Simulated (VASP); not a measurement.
**Hg3Pt: single point with PBE**

The system is Hg3Pt.

```
Hg Pt
1.0
    -2.01059    2.01059    4.50018
     2.01059   -2.01059    4.50018
     2.01059    2.01059   -4.50018
Hg Pt
3 1
Direct
  0.75000 0.25000 0.50000
  0.25000 0.75000 0.50000
  0.50000 0.50000 0.00000
  0.00000 0.00000 0.00000
```

This cell differs from its parent crystal: strained.

```
Program             : VASP 6.6.1
Task                : single point
Functional          : PBE
Potentials or basis : VASP PAW PBE potentials, release 64 (Hg, Pt)
Cutoff              : 520 eV
k mesh              : 14 × 14 × 14
Occupations         : gaussian, width 0.1 eV
Spin                : no spin polarisation
```

The pressure is 14.5 GPa and the band gap on the k mesh is zero (bands 23 and 24 overlap by 3.28 eV).

Stress tensor (GPa, compression positive):
```
15.67  0.00  0.00
 0.00 15.67  0.00
 0.00  0.00 12.24
```

Levels at points of the mesh, in eV from the Fermi level:
```csv
k point,band 20,band 21,band 22,band 23,band 24,band 25,band 26,band 27
"(0.00, 0.00, 0.00)",-2.59,-1.56,-1.50,1.65,2.33,3.93,3.93,4.27
"(0.50, 0.00, 0.00)",-2.57,-2.38,-2.09,-1.55,0.37,5.03,5.45,5.90
"(0.50, 0.50, 0.00)",-2.63,-2.59,-2.12,-1.98,-0.57,0.55,1.36,4.77
"(0.50, 0.50, 0.50)",-2.16,-2.16,-1.53,0.11,0.11,3.36,4.53,7.49
```

Wall time 5.6 min on 1 thread of Intel(R) Xeon(R) 6975P-C (Granite Rapids), with other jobs on the host, peak memory 0.6 GiB.

Caveat: the cell differs from its parent crystal (strained); the cell stands under pressure; spin-orbit coupling is left out, which moves the levels of the heavy elements.
